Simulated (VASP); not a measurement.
Set up this calculation in VASP 6.6.1, as the native input.

```
Task                   : single point
Functional             : PBE
Potentials or basis    : VASP PAW PBE potentials, release 64 (Zn, O)
Cutoff                 : 520 eV
k mesh                 : 12 × 12 × 4
Occupations            : gaussian, width 0.01 eV
Spin                   : no spin polarisation
Dipole correction      : no
Further INCAR settings : ALGO = Normal; EDIFF = 1e-06; NBANDS = 26
```

The structure of ZnO (zincite) lies in POSCAR:

```
ZnO
1.0
    3.2493080000      0.0000000000      0.0000000000
   -1.6246540000      2.8139830000      0.0000000000
    0.0000000000      0.0000000000      5.2057090000
Zn O
2 2
Direct
    0.3333333333      0.6666666667      0.5000000000
    0.7282182340      0.3333333333      0.0000000000
    0.6666666667      0.3333333333      0.3790100000
    0.3333333333      0.6666666667      0.8790100000
```

One way to write it, as run:

INCAR

```
SYSTEM = ZnO
PREC = Accurate
ENCUT = 520
EDIFF = 1E-6
ISMEAR = 0
SIGMA = 0.01
LREAL = .False.
LASPH = .True.
NELM = 60
ALGO = Normal
ISIF = 2
LWAVE = .False.
LCHARG = .False.
GGA = PE
NBANDS = 26
```

KPOINTS

```
Automatic mesh
0
Gamma
  12 12 4
  0 0 0
```

Potentials or basis: VASP PAW PBE potentials, release 64 (Zn, O).

Command:

```sh
$ cat potpaw_PBE.64/Zn/POTCAR potpaw_PBE.64/O/POTCAR > POTCAR
$ mpirun -np 1 vasp_std > vasp.out
```

Results of the run:

```
Pressure               : 7.7 GPa
Largest force          : 1.890 eV/Å
Band gap on the k mesh : 0.83 eV, direct
```

Caveat: forces of over 1 eV/Å act on the atoms, so gaps and moduli don't describe the material at rest.

Wall time 120 s on 1 thread of Intel(R) Xeon(R) Platinum 8559C (Emerald Rapids) (shared host), peak memory 0.39 GiB.
